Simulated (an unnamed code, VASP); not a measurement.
**Y2Si3O: VASP beside the unnamed code**

```
CELL_PARAMETERS angstrom
4.52151 -1.72269 0.00000
4.52151 1.72269 0.00000
-0.81316 0.00000 7.59062
ATOMIC_POSITIONS crystal
Y 0.44184 0.44184 0.78903
Y 0.55816 0.55816 0.21097
Si 0.29171 0.29171 0.40251
Si 0.70829 0.70829 0.59749
Si 0.00000 0.00000 0.50000
O 0.00000 0.00000 0.00000
```

Change from the starting cell: the structure that the rattled cell fell into.

Alike in both runs: task single point; functional PBE; k mesh 6 × 6 × 2; occupations gaussian, width 0.1 eV; collinear spin.

|  | VASP | unnamed code |
| --- | --- | --- |
| version | VASP 6.6.1 | unnamed code |
| potentials or method | VASP PAW PBE potentials, release 64 (Y_sv, Si, O) | scalar-relativistic, plane waves, PAW |
| plane-wave cutoff (eV) | 520 | 420 |
| valence electrons in the cell | 40 | 40 |

```csv
,VASP,unnamed code,unnamed code less VASP
gap on the k mesh at the Fermi level (eV),none,none,-
pressure (GPa),0.0,0.1,+0.07
"traceless stress, the component that is largest in VASP (GPa)",-0.21,-0.21,-0.005
rms of the force components (eV/Å),0.009,0.011,+0.0019
net moment per atom (μB),0.00,0.00,0.000
```

Atom by atom the forces differ by 0.003 eV/Å (rms over components). A gap of «none» marks a metal or a gap that the smearing closes. The unnamed code's warnings: seeded moment not kept.

The k mesh is coarse, so the values compare programs but aren't converged.

How long it took:

- unnamed code: 13 s of wall time on 1 thread of an Intel Xeon Platinum 8488C (Sapphire Rapids), started by `dft run input.yaml --threads 1 --pin off --max-ram 2560MiB --backend cpu --events-out ev --progress --plain --runs-dir out`.

Each time is that of a single run on a host shared with other jobs, which can slow it. A run may also have computed things that aren't shown. The unnamed code was a development build. These times show the scale of the cost.
